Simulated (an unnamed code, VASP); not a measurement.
## Y: VASP beside the unnamed code

File INCAR:

```
  PREC = Accurate
  ENCUT = 600
  EDIFF = 1E-6
  ISMEAR = 0
  SIGMA = 0.2
  LREAL = False
  LASPH = True
  NELM = 60
  ALGO = Fast
  ISIF = 3
  LWAVE = False
  LCHARG = False
  GGA = PE
  IBRION = 2
  NSW = 80
  EDIFFG = -0.025
```

Contents of KPOINTS:

```
regular mesh
0
Gamma
  6 4 4
```

POSCAR

```
Y
1.0
   -0.0457630307     -2.5198901675     -2.4348610718
    5.0735393649     -2.5228202944      2.5292920923
   -5.0999222221     -2.6407199024      2.4641664050
Y
4
Direct
    0.0072217659     -0.0007042936      0.0147034928
    0.5151498588      0.9966460771      0.4904949183
    0.4578115912      0.5052700954     -0.0044679269
    0.0198167842      0.4987881211      0.4992695157
```

Input for the unnamed code:

```yaml
crystal:
  lattice:
    - [-0.0457630307, -2.5198901675, -2.4348610718]
    - [5.0735393649, -2.5228202944, 2.5292920923]
    - [-5.0999222221, -2.6407199024, 2.464166405]
  atoms:
    - { symbol: "Y", position: [0.0072217659, -0.0007042936, 0.0147034928] }
    - { symbol: "Y", position: [0.5151498588, 0.9966460771, 0.4904949183] }
    - { symbol: "Y", position: [0.4578115912, 0.5052700954, -0.0044679269] }
    - { symbol: "Y", position: [0.0198167842, 0.4987881211, 0.4992695157] }
basis:
  ecutwfc: 420
kpoints:
  mp_grid: { grid: [6, 4, 4] }
hamiltonian:
  xc: pbe
scf:
  occupations: { method: gaussian, width: 0.2 }
  lower_state_search: "off"
output:
  forces: true
  stress: true
  eigenvalues: true
relax:
  adjacent_minimum: "off"
  f_tol: 0.025
  max_steps: 60
  cell: { stress_tol: 0.25 }
```

Change from the starting cell: cell x4, atoms moved at random (sigma 0.1 Å) and cell strained at random (1.5 %), then relaxed without symmetry.

Alike in both runs: task relaxation of cell and atoms; functional PBE; k mesh 6 × 4 × 4; occupations gaussian, width 0.2 eV; no spin polarisation.

|  | VASP | unnamed code |
| --- | --- | --- |
| version | VASP 6.6.1 | unnamed code |
| potentials or method | VASP PAW PBE potentials, release 64 (Y_sv) | scalar-relativistic, plane waves, PAW |
| plane-wave cutoff (eV) | 600 | 420 |
| valence electrons in the cell | 44 | 44 |

|  | VASP | unnamed code | unnamed code less VASP |
| --- | --- | --- | --- |
| gap on the k mesh at the Fermi level, each at its own relaxed structure (eV) | none | none | - |
| relaxed volume (Å³/atom) | 32.38 | 32.51 | +0.124 |
| relaxed length of the cell vector where the two differ most in proportion (Å) | 6.184 | 6.211 | +0.0275 |

A gap of «none» marks a metal or a gap that the smearing closes.

Cost of the runs:

- unnamed code: 86 s of wall time on 1 thread of an Intel Xeon at 2.5 GHz (Skylake/Cascade Lake), started by `dft run input.yaml --threads 1 --pin off --max-ram 2560MiB --backend cpu --events-out ev --progress --plain --runs-dir out`.

Each run was timed once on a host shared with other jobs, which can slow it. The unnamed code's time covers its whole relaxation, of 4 steps. The unnamed code was a development build.
